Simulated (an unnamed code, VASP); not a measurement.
## One calculation of SnTe, two programs

```xyz
2
Lattice="0.0000 3.2049 3.2049 3.2049 0.0000 3.2049 3.2049 3.2049 0.0000" Properties=species:S:1:pos:R:3 pbc="T T T"
Sn    0.0000    0.0000    0.0000
Te    3.2049    3.2049    3.2049
```

Alike in both runs: functional PBE; k mesh 12 × 12 × 12; occupations gaussian, width 0.1 eV; no spin polarisation.

The unnamed code relaxed the structure, and its values are those at the end. VASP's run is a single point on that final structure, the one shown.

|  | VASP | unnamed code |
| --- | --- | --- |
| version | VASP 6.6.1 | unnamed code |
| potentials or method | VASP PAW PBE potentials, release 64 (Sn_d, Te) | scalar-relativistic, plane waves, PAW |
| plane-wave cutoff (eV) | 500 | 420 |
| valence electrons in the cell | 20 | 30 |

|  | VASP | unnamed code | unnamed code less VASP |
| --- | --- | --- | --- |
| gap on the k mesh at the Fermi level (eV) | 0.05 | 0.05 | +0.001 |
| least direct gap on the mesh (eV) | 0.05 | 0.05 | +0.001 |
| pressure (GPa) | -0.1 | 0.0 | +0.06 |

VASP's potentials hold 20 valence electrons a cell and the unnamed code's 30, so a difference there can come from the potentials and not from the codes.

Spin-orbit coupling is off throughout.

How long it took:

- unnamed code: 8.8 s of wall time on 4 threads of an Intel Xeon at 2.7 GHz, started by `dft run input.yaml --threads 4 --pin off --max-ram 6144MiB --backend cpu --events-out ev --progress --plain --runs-dir out`.

Each run was timed once on a shared host, so it is rough. The unnamed code's time covers its whole relaxation, of 4 steps. The unnamed code was a development build.
